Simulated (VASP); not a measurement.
A run of VASP 6.6.1:

Contents of INCAR:

```
SYSTEM = SiO2
ALGO = Normal
EDIFF = 1E-6
ENCUT = 520
GGA = PE
ISIF = 2
ISMEAR = 0
LASPH = .TRUE.
LCHARG = .FALSE.
LREAL = .FALSE.
LWAVE = .FALSE.
NBANDS = 25
NELM = 100
PREC = Accurate
SIGMA = 0.05
```

The input KPOINTS:

```
k-points
0
G
  8 8 8
  0 0 0
```

POSCAR

```
SiO2
1.0
   -2.7074450113      2.7074450113      3.1794203881
    2.7074450113     -2.7074450113      3.1794203881
    2.7074450113      2.7074450113     -3.1794203881
Si O
2 4
Direct
    0.0000000000      0.0000000000      0.0000000000
    0.7500000000      0.2500000000      0.5000000000
    0.9670112748      0.6250000000      0.8420112748
    0.3750000000      0.2170112748      0.3420112748
    0.7829887252      0.1250000000      0.1579887252
    0.8750000000      0.0329887252      0.6579887252
```

Potentials or basis: VASP PAW PBE potentials, release 64 (Si, O).

Launch:

```sh
$ cat potpaw_PBE.64/Si/POTCAR potpaw_PBE.64/O/POTCAR > POTCAR
$ mpirun -np 1 vasp_std > vasp.out
```

Hardware: 1 thread of Intel(R) Xeon(R) Platinum 8488C (Sapphire Rapids) (shared host).

Task: Estimate the wall time of this run.

Result: Run time: 110 s on 1 thread of Intel(R) Xeon(R) Platinum 8488C (Sapphire Rapids) (shared host), peak memory 0.28 GiB. Counts: scf iterations 14, k points 59.
